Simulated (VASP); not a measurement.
# P3C (Im-3m) in VASP: single point with PBE

Aim: the single point of P3C with PBE.

Program: VASP 6.6.1. These are calculated values, not measurements. Logs are shortened: lines on timing, memory, paths and dates and some standing lists are left out, and cuts for length are marked.

### 1 The cell of the first run

Symmetry: Im-3m, No. 229, cubic system. Conventional cell: a = 4.576 Å, b = 4.576 Å, c = 4.576 Å, α = 90.00°, β = 90.00°, γ = 90.00°. P (site symmetry 4/mmm) has 4 P at 2.29 Å and 2 C at 2.29 Å within 3.0 Å. C (site symmetry m-3m) has 6 P at 2.29 Å within 3.0 Å.

The cell was generated, and may not be a known phase.

### 2 Single point, PBE, collinear spin

INCAR reads:

```
SYSTEM = P3C
PREC = Accurate ; ENCUT = 600
EDIFF = 1E-6 ; ISMEAR = 0
SIGMA = 0.1 ; LREAL = .FALSE.
LASPH = .TRUE. ; NELM = 200
ALGO = Normal ; ISIF = 2
LWAVE = .FALSE. ; LCHARG = .TRUE.
ISPIN = 2 ; MAGMOM = 0 0 0 1
LORBIT = 11 ; GGA = PE
LELF = .TRUE. ; LVHAR = .TRUE.
NBANDS = 22 ; GGA_COMPAT = .FALSE.
```

KPOINTS reads:

```
regular mesh
0
G
  6 6 6
  0 0 0
```

POSCAR reads:

```
P3C
1.0
   -2.2881261179      2.2881261179      2.2881261179
    2.2881261179     -2.2881261179      2.2881261179
    2.2881261179      2.2881261179     -2.2881261179
P C
3 1
Direct
    0.0000000000      0.5000000000      0.5000000000
    0.5000000000      0.0000000000      0.5000000000
    0.5000000000      0.5000000000      0.0000000000
    0.0000000000      0.0000000000      0.0000000000
```

Potentials or basis: VASP PAW PBE potentials, release 64 (P, C).

Launch:

```console
cat potpaw_PBE.64/P/POTCAR potpaw_PBE.64/C/POTCAR > POTCAR
mpirun -np 1 vasp_std > vasp.out
```

OUTCAR:

```text
SYSTEM = P3C
   PREC = Accurate
   ENCUT = 600
   EDIFF = 1E-6
   ISMEAR = 0
   LREAL = .FALSE.
   LASPH = .TRUE.
   NELM = 200
   ISIF = 2
   ISPIN = 2
   LORBIT = 11
   GGA = PE

 ion  position               nearest neighbor table
   1  0.000  0.500  0.500-   2 2.29   3 2.29   4 2.29   4 2.29   3 2.29   2 2.29
   2  0.500  0.000  0.500-   1 2.29   3 2.29   4 2.29   3 2.29   4 2.29   1 2.29
   3  0.500  0.500  0.000-   1 2.29   2 2.29   4 2.29   2 2.29   1 2.29   4 2.29
   4  0.000  0.000  0.000-   1 2.29   2 2.29   3 2.29   1 2.29   2 2.29   3 2.29

  LATTYP: Found a body centered cubic cell.
 ALAT       =     4.5762522358

  Lattice vectors:

 A1 = (  -2.2881261179,   2.2881261179,   2.2881261179)
 A2 = (   2.2881261179,  -2.2881261179,   2.2881261179)
 A3 = (   2.2881261179,   2.2881261179,  -2.2881261179)

Analysis of symmetry for initial positions (statically):
=====================================================================
 Subroutine PRICEL returns:
 Original cell was already a primitive cell.

 Routine SETGRP: Setting up the symmetry group for a
 body centered cubic supercell.

 Subroutine GETGRP returns: Found 48 space group operations
 (whereof 48 operations were pure point group operations)
 out of a pool of 48 trial point group operations.

The static configuration has the point symmetry O_h .

Analysis of symmetry for dynamics (positions and initial velocities):
=====================================================================
 Subroutine PRICEL returns:
 Original cell was already a primitive cell.

 Routine SETGRP: Setting up the symmetry group for a
 body centered cubic supercell.

 Subroutine GETGRP returns: Found 48 space group operations
 (whereof 48 operations were pure point group operations)
 out of a pool of 48 trial point group operations.

The dynamic configuration has the point symmetry O_h .

Analysis of structural, dynamic, and magnetic symmetry:
=====================================================================
 Subroutine PRICEL returns:
 Original cell was already a primitive cell.

 Routine SETGRP: Setting up the symmetry group for a
 body centered cubic supercell.

 Subroutine GETGRP returns: Found 48 space group operations
 (whereof 48 operations were pure point group operations)
 out of a pool of 48 trial point group operations.

The overall configuration has the point symmetry O_h .

 Subroutine INISYM returns: Found 48 space group operations
 (whereof 48 operations are pure point group operations),
 and found     1 'primitive' translations

----------------------------------------------------------------------------------------

                                     Primitive cell

  volume of cell :      47.9181

  direct lattice vectors                    reciprocal lattice vectors
    -2.288126118  2.288126118  2.288126118     0.000000000  0.218519423  0.218519423
     2.288126118 -2.288126118  2.288126118     0.218519423  0.000000000  0.218519423
     2.288126118  2.288126118 -2.288126118     0.218519423  0.218519423  0.000000000

  length of vectors
     3.963150690  3.963150690  3.963150690     0.309033132  0.309033132  0.309033132

  position of ions in fractional coordinates (direct lattice)
     0.000000000  0.500000000  0.500000000
     0.500000000  0.000000000  0.500000000
     0.500000000  0.500000000  0.000000000
     0.000000000  0.000000000  0.000000000

  ion indices of the primitive-cell ions
   primitive index   ion index
                 1           1
                 2           2
                 3           3
                 4           4

----------------------------------------------------------------------------------------

 KPOINTS: regular mesh

Automatic generation of k-mesh.
 Grid dimensions read from file:
 generate k-points for:    6    6    6

 Generating k-lattice:

  Cartesian coordinates                     Fractional coordinates (reciprocal lattice)
     0.000000000  0.036419904  0.036419904     0.166666667  0.000000000  0.000000000
     0.036419904  0.000000000  0.036419904     0.000000000  0.166666667  0.000000000
     0.036419904  0.036419904  0.000000000     0.000000000  0.000000000  0.166666667

  Length of vectors
     0.051505522  0.051505522  0.051505522

  Shift w.r.t. Gamma in fractional coordinates (k-lattice)
     0.000000000  0.000000000  0.000000000

 Subroutine IBZKPT returns following result:
 ===========================================

 Found     16 irreducible k-points:

 Following reciprocal coordinates:
            Coordinates               Weight
  0.000000  0.000000  0.000000      1.000000
  0.166667  0.000000  0.000000     12.000000
  0.333333  0.000000  0.000000     12.000000
  0.500000  0.000000  0.000000      6.000000
  0.166667  0.166667  0.000000     24.000000
  0.333333  0.166667  0.000000     48.000000
[... 8 lines left out ...]
  0.500000  0.500000  0.333333     12.000000
  0.500000  0.500000  0.500000      1.000000
   k-points           NKPTS =     16   k-points in BZ     NKDIM =     16   number of bands    NBANDS=     22
   number of dos      NEDOS =    301   number of ions     NIONS =      4
   total plane-waves  NPLWV =  32768
   dimension x,y,z NGX =    32 NGY =   32 NGZ =   32
   dimension x,y,z NGXF=    64 NGYF=   64 NGZF=   64
   ions per type =               3   1
   NGX,Y,Z   is equivalent  to a cutoff of  13.42, 13.42, 13.42 a.u.
   NGXF,Y,Z  is equivalent  to a cutoff of  26.85, 26.85, 26.85 a.u.
 SYSTEM =  P3C
   PREC   = accura    normal or accurate (medium, high low for compatibility)
   ISTART =      0    job   : 0-new  1-cont  2-samecut
   ICHARG =      2    charge: 1-file 2-atom 10-const
   ISPIN  =      2    spin polarized calculation?
   LNONCOLLINEAR =      F non collinear calculations
   LSORBIT =      F    spin-orbit coupling
   LASPH  =      T    aspherical Exc in radial PAW
   ENCUT  =  600.0 eV  44.10 Ry    6.64 a.u.   7.92  7.92  7.92*2*pi/ulx,y,z
   NELM   =    200;   NELMIN=  2; NELMDL= -5     # of ELM steps
   EDIFF  = 0.1E-05   stopping-criterion for ELM
   LREAL  =      F    real-space projection
   EDIFFG = 0.1E-04   stopping-criterion for IOM
   NSW    =      0    number of steps for IOM
   IBRION =     -1    ionic relax: 0-MD 1-quasi-New 2-CG
   NFREE  =      0    steps in history (QN), initial steepest desc. (CG)
   ISIF   =      2    stress and relaxation
   ISYM   =      2    0-nonsym 1-usesym 2-fastsym
   POTIM  = 0.5000    time-step for ionic-motion
   TEBEG  =    0.0;   TEEND  =   0.0 temperature during run
   PSTRESS=    0.0 pullay stress
   NELECT =      19.0000    total number of electrons
   NUPDOWN=      -1.0000    fix difference up-down
   EMIN   =  10.00;   EMAX   =-10.00  energy-range for DOS
   EFERMI =   0.00;   METHOD = LEGACY
   ISMEAR =     0;   SIGMA  =   0.10  broadening in eV -4-tet -1-fermi 0-gaus
   EFERMI_NEDOS =   21; number of points for ismear=-14 and -15
   IALGO  =     38    algorithm
   IMIX   =      4    mixing-type and parameters
     AMIX     =   0.40;   BMIX     =  1.00
     AMIX_MAG =   1.60;   BMIX_MAG =  1.00
  volume/ion in A,a.u.               =      11.98        80.84
  Fermi-wavevector in a.u.,A,eV,Ry     =   1.202706  2.272784 19.680845  1.446501
  Thomas-Fermi vector in A             =   2.338480
   LORBIT       =     11    0 simple, 1 ext, 2 COOP (PROOUT), +10 PAW based schemes
   GGA     = PE    functional components
   LHFCALC =     F    Hartree Fock is set to
   AEXX    =    0.0000 exact exchange contribution
   IVDW    =     0    specifies the selected vdW correction
   LEPSILON=     F    determine dielectric tensor
   LRPA    =     F    only Hartree local field effects (RPA)
 spin polarized calculation
 Gauss-broadening in eV      SIGMA  =   0.10
  energy-cutoff  :      600.00
  volume of cell :       47.92
 maximum number of plane-waves:      1638
   NGX = 15   NGY = 15   NGZ = 15

 number of electron      19.0000001 magnetization       0.0030621

 number of electron      19.0000001 magnetization      -0.0007103

 Free energy of the ion-electron system (eV)
  ---------------------------------------------------
  ext. energy  EPLUGINS =         0.00000000
  ---------------------------------------------------
  free energy    TOTEN  =       -21.75030958 eV

  energy without entropy =      -21.73645054  energy(sigma->0) =      -21.74338006

 E-fermi :  10.1919     XC(G=0): -11.7390

 val. band max:       10.1888902842   @ k =   0.3333   0.1667   0.0000
 cond. band min:      10.2845253697   @ k =   0.3333   0.1667   0.1667
 fundamental gap:      0.0956350855
 Fermi energy:        10.1919485682

 spin component 1

 k-point     1 :       0.0000    0.0000    0.0000
  band No.  band energies     occupation
      1      -7.3583      1.00000
      2       2.8123      1.00000
      3       3.5636      1.00000
      4       3.5636      1.00000
      5       4.2080      1.00000
      6       4.2080      1.00000
[... 13 lines left out ...]
     20      21.6521      0.00000
     21      21.6521      0.00000

 k-point     2 :       0.1667    0.0000    0.0000
  band No.  band energies     occupation
      1      -7.0021      1.00000
      2       1.0016      1.00000
      3       2.0825      1.00000
      4       2.3017      1.00000
      5       3.9067      1.00000
      6       5.0885      1.00000
[... 13 lines left out ...]
     20      21.2669      0.00000
     21      22.7753      0.00000
[... 294 lines left out ...]
      4       1.1856      1.00000
      5       2.2432      1.00000
      6       2.2935      1.00000
[... 13 lines left out ...]
     20      22.4904      0.00000
     21      23.8395      0.00000

 k-point    16 :       0.5000    0.5000    0.5000
  band No.  band energies     occupation
      1      -2.5769      1.00000
      2      -2.5769      1.00000
      3      -1.4346      1.00000
      4       0.8634      1.00000
      5       0.8634      1.00000
      6       0.8634      1.00000
[... 13 lines left out ...]
     20      20.3408      0.00000
     21      22.5836      0.00000
 Fermi energy:        10.1919485682

 spin component 2

 k-point     1 :       0.0000    0.0000    0.0000
  band No.  band energies     occupation
      1      -7.3586      1.00000
      2       2.8122      1.00000
      3       3.5633      1.00000
      4       3.5633      1.00000
      5       4.2077      1.00000
      6       4.2077      1.00000
[... 13 lines left out ...]
     20      21.6519      0.00000
     21      21.6519      0.00000

 k-point     2 :       0.1667    0.0000    0.0000
  band No.  band energies     occupation
      1      -7.0024      1.00000
      2       1.0013      1.00000
      3       2.0824      1.00000
      4       2.3015      1.00000
      5       3.9064      1.00000
      6       5.0883      1.00000
[... 13 lines left out ...]
     20      21.2667      0.00000
     21      22.7750      0.00000
[... 294 lines left out ...]
      4       1.1854      1.00000
      5       2.2429      1.00000
      6       2.2932      1.00000
[... 13 lines left out ...]
     20      22.4900      0.00000
     21      23.8392      0.00000

 k-point    16 :       0.5000    0.5000    0.5000
  band No.  band energies     occupation
      1      -2.5772      1.00000
      2      -2.5772      1.00000
      3      -1.4347      1.00000
      4       0.8631      1.00000
      5       0.8631      1.00000
      6       0.8631      1.00000
[... 13 lines left out ...]
     20      20.3406      0.00000
     21      22.5834      0.00000
 [bands above 21 left out]

------------------------ aborting loop because EDIFF is reached ----------------------------------------

  FORCE on cell =-STRESS in cart. coord.  units (eV):
  Direction    XX          YY          ZZ          XY          YZ          ZX
  --------------------------------------------------------------------------------------
  -------------------------------------------------------------------------------------
  Total       -0.1562147     -0.1562147     -0.1562147     -0.0000000     -0.0000000     -0.0000000
  in kB       -5.2231513     -5.2231513     -5.2231513     -0.0000000     -0.0000000     -0.0000000
  external PRESSURE =      -5.2231513 kB  Pullay stress =       0.0000000 kB

 VOLUME and BASIS-vectors are now :
 -----------------------------------------------------------------------------
  energy-cutoff  :      600.00
  volume of cell :       47.92
      direct lattice vectors                 reciprocal lattice vectors
    -2.288126118  2.288126118  2.288126118     0.000000000  0.218519423  0.218519423
     2.288126118 -2.288126118  2.288126118     0.218519423  0.000000000  0.218519423
     2.288126118  2.288126118 -2.288126118     0.218519423  0.218519423  0.000000000

 POSITION                                       TOTAL-FORCE (eV/Angst)
 -----------------------------------------------------------------------------------
      2.28813      0.00000      0.00000         0.000000      0.000000     -0.000000
      0.00000      2.28813      0.00000        -0.000000      0.000000     -0.000000
      0.00000      0.00000      2.28813        -0.000000      0.000000      0.000000
      0.00000      0.00000      0.00000         0.000000     -0.000000      0.000000
 -----------------------------------------------------------------------------------
    total drift:                               -0.000000     -0.000000      0.000000

  FREE ENERGIE OF THE ION-ELECTRON SYSTEM (eV)
  ---------------------------------------------------
  free  energy   TOTEN  =       -21.7503095775 eV

  energy  without entropy=      -21.7364505447  energy(sigma->0) =      -21.74338006

 total charge

# of ion       s       p       d       tot
------------------------------------------
    1        1.066   1.339   0.000   2.406
    2        1.066   1.339   0.000   2.406
    3        1.066   1.339   0.000   2.406
    4        0.901   1.273   0.000   2.174
--------------------------------------------------
tot          4.101   5.291   0.000   9.392

 magnetization (x)

# of ion       s       p       d       tot
------------------------------------------
    1       -0.000  -0.000   0.000  -0.000
    2       -0.000  -0.000   0.000  -0.000
    3       -0.000  -0.000   0.000  -0.000
    4       -0.000   0.000   0.000   0.000
--------------------------------------------------
tot         -0.000  -0.000   0.000  -0.000
```

Run time: 28 s. Hardware: 1 thread of Intel Xeon 8481C, shared host; peak memory 0.2 GiB.

What came out:

| Item | Value |
| --- | --- |
| Free energy | -21.7503 eV |
| Pressure | -0.5 GPa |
| Net moment | 0.00 μB per cell |
| Valence electrons inside the program's atomic spheres | P 2.41; C 2.17 |

Levels at points of the mesh, in eV from the Fermi level:
Spin up:
| k point | band 8 | band 9 | band 10 | band 11 | band 12 | band 13 |
| --- | --- | --- | --- | --- | --- | --- |
| (0.00, 0.00, 0.00) | -4.70 | -4.70 | -4.70 | 1.40 | 1.40 | 1.40 |
| (0.50, 0.00, 0.00) | -2.26 | -0.73 | -0.38 | 0.59 | 1.94 | 4.55 |
| (0.50, 0.50, 0.50) | -1.82 | -1.82 | -0.19 | 5.69 | 5.69 | 5.69 |
Spin down:
```tsv
k point	band 8	band 9	band 10	band 11	band 12	band 13
(0.00, 0.00, 0.00)	-4.70	-4.70	-4.70	1.40	1.40	1.40
(0.50, 0.00, 0.00)	-2.26	-0.73	-0.38	0.59	1.94	4.55
(0.50, 0.50, 0.50)	-1.82	-1.82	-0.19	5.69	5.69	5.69
```
